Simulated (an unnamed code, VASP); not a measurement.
# Rh: VASP beside the unnamed code

POSCAR

```
Rh
1.0
    0.0000000000      1.8978500000      1.8978500000
    1.8978500000      0.0000000000      1.8978500000
    1.8978500000      1.8978500000      0.0000000000
Rh
1
Direct
    0.0000000000      0.0000000000      0.0000000000
```

INCAR.step1

```
PREC     = Accurate       # precision mode
ENCUT    = 520            # plane-wave cutoff, eV
EDIFF    = 1E-5           # SCF threshold, eV
ISMEAR   = -1             # smearing method
SIGMA    = 0.05           # smearing width, eV
LREAL    = False          # projectors in reciprocal space
LASPH    = True           # aspherical terms in the spheres
NELM     = 100            # most SCF steps
ALGO     = Normal         # electronic algorithm
ISIF     = 2              # what is computed and relaxed
LWAVE    = True           # write WAVECAR
LCHARG   = False          # write CHGCAR
GGA      = PE             # functional
NBANDS   = 14             # bands
```

INCAR.step2

```
PREC     = Accurate       # precision mode
ENCUT    = 520            # plane-wave cutoff, eV
EDIFF    = 1E-6           # SCF threshold, eV
ISMEAR   = -1             # smearing method
SIGMA    = 0.05           # smearing width, eV
LREAL    = False          # projectors in reciprocal space
LASPH    = True           # aspherical terms in the spheres
NELM     = 100            # most SCF steps
ALGO     = Normal         # electronic algorithm
ISIF     = 2              # what is computed and relaxed
LWAVE    = False          # write WAVECAR
LCHARG   = False          # write CHGCAR
METAGGA  = R2SCAN         # meta-GGA
LHFCALC  = True           # exact exchange
AEXX     = 0.25           # exact-exchange fraction
LMIXTAU  = True         
PRECFOCK = Normal       
ISTART   = 1            
NBANDS   = 14             # bands
```

Contents of KPOINTS:

```
Automatic mesh
0
Gamma
  7 7 7
```

File input.yaml:

```yaml
crystal:
  lattice:
    - [0.0, 1.89785, 1.89785]
    - [1.89785, 0.0, 1.89785]
    - [1.89785, 1.89785, 0.0]
  atoms:
    - { symbol: Rh, position: [0.0, 0.0, 0.0] }
hamiltonian:
  xc: r2scan0
  pseudopotentials: { kind: paw }
kpoints:
  mp_grid: { grid: [7, 7, 7] }
scf:
  occupations: { method: fermi_dirac, width: 0.05 }
  n_extra_bands: 6
output:
  forces: true
  stress: true
  eigenvalues: true
  dos: { projected: true, de: 0.05 }
```

Alike in both runs: functional r2SCAN0; k mesh 7 × 7 × 7; occupations fermi-dirac, width 0.05 eV; no spin polarisation.

|  | VASP | unnamed code |
| --- | --- | --- |
| version | VASP 6.6.1 | unnamed code |
| potentials or method | VASP PAW PBE potentials, release 64 (Rh_pv) | unnamed-code PAW |
| plane-wave cutoff (eV) | 520 | 500 |
| valence electrons in the cell | 15 | 17 |
| task | single point | projected density of states |

|  | VASP | unnamed code | unnamed code less VASP |
| --- | --- | --- | --- |
| gap on the k mesh at the Fermi level (eV) | none | none | - |
| pressure (GPa) | -7.8 | -8.9 | -1.13 |

VASP's potentials were made for PBE, not for r2SCAN0. A gap of «none» marks a metal or a gap that the smearing closes. The functional is the same, so the differences come from potentials, cutoffs and numerics. VASP's potentials hold 15 valence electrons a cell and the unnamed code's 17, so a difference there can come from the potentials and not from the codes.

The k mesh is coarse, so the values compare programs but aren't converged.

How long it took:

|  | VASP | unnamed code |
| --- | --- | --- |
| wall time | not given | 20 s |
| run on | 1 core | 2 threads |
| processor | Intel Xeon Platinum 8488C (Sapphire Rapids) | Arm Neoverse N1 |
| launch command | `mpirun -np 1 vasp_std > vasp.out` | `dft run input.yaml --threads 2 --pin off --max-ram 5632MiB --backend cpu --events-out ev --progress --plain --runs-dir out` |

Each run was timed once on a host shared with other jobs, which can slow it. A run may also have computed things that aren't shown. The unnamed code was a development build.
